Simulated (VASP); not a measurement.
The system is Fe.

```
Fe
1.0
    -1.36691    1.36691    1.36691
     1.36691   -1.36691    1.36691
     1.36691    1.36691   -1.36691
Fe
1
Cartesian
  0.0000 0.0000 0.0000
```

Base run:

```yaml
Program: VASP 6.6.1
Functional: r2SCAN
Potentials_or_basis: VASP PAW PBE potentials, release 64 (Fe)
Cutoff: 660 eV
k_mesh: 14 × 14 × 14
Occupations: fermi-dirac, width 0.05 eV
Spin: no spin polarisation
```

Its results: pressure -1.4 GPa.

The run is repeated on the same cell with these changes: spin from no spin polarisation to collinear spin, ferromagnetic start; further incar settings from ALGO = Normal; EDIFF = 1e-06; NBANDS = 10 to ALGO = Normal; EDIFF = 1e-06; NBANDS = 14. What comes out?

Pressure 28.2 GPa; net moment 2.31 μB per cell; site moments Fe +2.33 μB.

Caveats: the PAW data sets were made with another functional, which shifts forces and pressure a little; the cell stands under pressure (at least some runs).

Run times: of two timed runs behind this (r2SCAN single point), the shorter needed 26 s of wall time and the longer 2.1 min, on one MPI rank of Intel Xeon 8481C. Launch command: `mpirun -np 1 vasp_std > vasp.out`. The hosts were shared with other jobs, which can slow a run.
